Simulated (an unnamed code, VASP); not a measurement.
# Na2BrF in VASP and in the unnamed code

```
CELL_PARAMETERS angstrom
1.86873 1.07891 6.15564
-1.86873 1.07891 6.15564
0.00000 -2.15783 6.15564
ATOMIC_POSITIONS crystal
F 0.00000 0.00000 0.00000
Br 0.50000 0.50000 0.50000
Na 0.26625 0.26625 0.26625
Na 0.73375 0.73375 0.73375
```

Alike in both runs: task single point; functional PBE; k mesh 6 × 6 × 6; no spin polarisation.

```csv
,VASP,unnamed code
version,VASP 6.6.1,unnamed code
potentials or method,"VASP PAW PBE potentials, release 64 (F, Br, Na_pv)","plane waves, PAW"
plane-wave cutoff (eV),520,420
occupations,"gaussian, width 0.01 eV",fixed
valence electrons in the cell,28,32
```

```tsv
	VASP	unnamed code	unnamed code less VASP
gap on the k mesh at the Fermi level (eV)	3.20	3.20	+0.003
pressure (GPa)	1.9	2.0	+0.06
rms of the force components (eV/Å)	0.031	0.031	+0.0003
```

Atom by atom the forces differ by 0.000 eV/Å (rms over components). VASP's potentials hold 28 valence electrons a cell and the unnamed code's 32, so a difference there can come from the potentials and not from the codes.

Run times:

|  | VASP | unnamed code |
| --- | --- | --- |
| wall time | not given | 0.65 s |
| run on | 1 core | 2 threads |
| processor | Intel Xeon Platinum 8488C (Sapphire Rapids) | AMD EPYC 9R45 (Zen 5) |
| launch command | `mpirun -np 1 vasp_std > vasp.out` | `dft run input.yaml --threads 2 --pin off --max-ram 2764MiB --backend cpu --events-out ev --progress --plain --runs-dir out` |

Each time is that of a single run on a shared host, so it is rough. A time includes anything else that the run computed. The unnamed code was a development build.
